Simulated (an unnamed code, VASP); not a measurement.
# CaF2: VASP beside the unnamed code

```
F Ca
1.0
     3.89647    0.00000    0.00000
    -1.94823    3.37444    0.00000
     0.00000    0.00000   26.13508
F Ca
8 4
Direct
  0.00000 0.00000 0.28663
  0.33333 0.66667 0.34832
  0.66667 0.33333 0.40844
  0.00000 0.00000 0.46955
  0.33333 0.66667 0.53045
  0.66667 0.33333 0.59156
  0.00000 0.00000 0.65168
  0.33333 0.66667 0.71337
  0.66667 0.33333 0.31774
  0.33333 0.66667 0.43909
  0.00000 0.00000 0.56091
  0.66667 0.33333 0.68226
```

Alike in both runs: functional PBE; k mesh 9 × 9 × 1; occupations gaussian, width 0.05 eV; no spin polarisation.

The unnamed code relaxed the structure, and its values are those at the end. VASP's run is a single point on that final structure, the one shown.

|  | VASP | unnamed code |
| --- | --- | --- |
| version | VASP 6.6.1 | unnamed code |
| potentials or method | VASP PAW PBE potentials, release 64 (F, Ca_sv) | scalar-relativistic, plane waves, PAW |
| plane-wave cutoff (eV) | 520 | 420 |
| valence electrons in the cell | 96 | 96 |

```csv
,VASP,unnamed code,unnamed code less VASP
gap on the k mesh at the Fermi level (eV),6.65,6.66,+0.008
least direct gap on the mesh (eV),6.86,6.87,+0.009
rms of the force components (eV/Å),0.007,0.004,-0.0029
```

The unnamed code's warnings: xc potential rough in thin density.

Run times:

|  | VASP | unnamed code |
| --- | --- | --- |
| wall time | not given | 57 s |
| run on | 1 core | 1 thread |
| processor | virtual AMD Turin | virtual AMD Turin (Zen 5) |
| launch command | `mpirun -np 1 vasp_std > vasp.out` | `dft run input.yaml --threads 1 --pin off --max-ram 2560MiB --backend cpu --events-out ev --progress --plain --runs-dir out` |

Each run was timed once on a host shared with other jobs, which can slow it. The unnamed code's time covers its whole relaxation, of 3 steps. The unnamed code was a development build.
